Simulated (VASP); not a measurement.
Runs of VASP 6.6.1 on HgTe. The structure is that of space group P3_121 (No. 152), or close to it. The cells are those of the table. 

| task | cell | cutoff (eV) | gap on the mesh (eV) | pressure (GPa) | relaxed volume (Å³/atom) | largest force (eV/Å) |
| --- | --- | --- | --- | --- | --- | --- |
| single point | a = 4.628, b = 4.628, c = 10.445 Å, angles 90.0, 90.0, 120.0°, 6 atoms | 520 | 0.86 | 0.3 | - | 0.04 |
| single point | a = 4.617, b = 4.617, c = 10.328 Å, angles 90.0, 90.0, 120.0°, 6 atoms | 520 | 0.80 | 0.6 | - | 0.03 |
| single point | a = 4.815, b = 4.815, c = 10.250 Å, angles 90.0, 90.0, 120.0°, 6 atoms | 520 | (a) | -0.2 | - | 0.04 |
| single point | a = 4.769, b = 4.769, c = 10.293 Å, angles 90.0, 90.0, 120.0°, 6 atoms | 520 | 1.11 | (c) | - | 0.04 |
| single point | a = 4.722, b = 4.722, c = 10.324 Å, angles 90.0, 90.0, 120.0°, 6 atoms | 520 | 0.93 | -0.4 | - | 0.05 |
| relaxation of shape and atoms at fixed volume | relaxed from a = 4.721, b = 4.721, c = 10.489 Å, angles 90.0, 90.0, 120.0°, 6 atoms | 600 | 1.04 | -0.3 | 33.75 | - |
| single point | a = 4.675, b = 4.675, c = 10.386 Å, angles 90.0, 90.0, 120.0°, 6 atoms | 520 | 0.94 | 0.1 | - | 0.04 |
| single point | a = 4.555, b = 4.555, c = 10.284 Å, angles 90.0, 90.0, 120.0°, 6 atoms | 520 | 0.70 | 1.4 | - | 0.03 |
| single point | a = 4.815, b = 4.815, c = 10.199 Å, angles 90.0, 90.0, 120.0°, 6 atoms | 520 | 1.11 | -0.4 | - | 0.03 |
| single point | a = 4.582, b = 4.582, c = 10.511 Å, angles 90.0, 90.0, 120.0°, 6 atoms | 520 | 0.85 | 0.9 | - | 0.12 |
| single point | a = 4.769, b = 4.769, c = 10.261 Å, angles 90.0, 90.0, 120.0°, 6 atoms | 520 | (b) | -0.4 | - | 0.04 |
| relaxation of shape and atoms at fixed volume | relaxed from a = 4.628, b = 4.628, c = 10.281 Å, angles 90.0, 90.0, 120.0°, 6 atoms | 600 | 0.72 | 0.5 | 31.78 | 0.01 |

Alike in all rows: level r2SCAN; potentials or basis VASP PAW PBE potentials, release 64 (Hg, Te); no spin polarisation; k mesh 6 × 6 × 4; smearing gaussian 0.02 eV.

Problem. Estimate the missing entries.

Solution. (a) 1.19; (b) 1.02; (c) -0.1.

Caveats: the PAW data sets were made with another functional, which shifts forces and pressure a little; spin-orbit coupling is left out, which moves the levels of the heavy elements.

A k mesh can miss the band edges, and the runs leave out spin-orbit coupling on Hg, Te.

Wall time of the runs with 6 atoms in the input: r2SCAN single point (10 runs), 3.7 to 14 min each; r2SCAN cell relaxation (2 runs), 37 to 50 min each. They ran on one MPI rank of various AMD EPYC and Intel Xeon processors. Launch command: `mpirun -np 1 vasp_std > vasp.out`. This isn't a like-for-like benchmark. The hosts were shared with other jobs, which can slow a run.
